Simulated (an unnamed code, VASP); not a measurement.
**HfS2 in VASP and in the unnamed code**

```
S Hf
1.0
     3.64125    0.00000    0.00000
    -1.82063    3.15342    0.00000
     0.00000    0.00000   23.98000
S Hf
2 1
Direct
  0.33333 0.66667 0.31456
  0.66667 0.33333 0.43492
  0.00000 0.00000 0.37476
```

Alike in both runs: task single point; functional PBE; dispersion D4; k mesh 12 × 12 × 1; occupations gaussian, width 0.04 eV; no spin polarisation.

|  | VASP | unnamed code |
| --- | --- | --- |
| version | VASP 6.6.1 | unnamed code |
| potentials or method | VASP PAW PBE potentials, release 64 (S, Hf_pv), cutoff 400 eV | scalar-relativistic, plane waves, PAW |
| valence electrons in the cell | 22 | 38 |

|  | VASP | unnamed code | unnamed code less VASP |
| --- | --- | --- | --- |
| gap on the k mesh at the Fermi level (eV) | 1.31 | 1.29 | -0.015 |
| least direct gap on the mesh (eV) | 2.09 | 2.07 | -0.019 |
| rms of the force components (eV/Å) | 0.029 | 0.004 | -0.0246 |

VASP's potentials hold 22 valence electrons a cell and the unnamed code's 38, so a difference there can come from the potentials and not from the codes. The unnamed code's warnings: xc potential rough in thin density.

Neither program's run includes spin-orbit coupling.

Run times:

- unnamed code: 9.6 s of wall time on 2 threads of an Intel Xeon Platinum 8175M (Skylake/Cascade Lake), started by `dft run input.yaml --threads 2 --pin off --max-ram 5120MiB --backend cpu --events-out ev --progress --plain --runs-dir out`.

Each time is that of a single run on a shared host, so it is rough. A run may also have computed things that aren't shown. The unnamed code was a development build. These times show the scale of the cost.
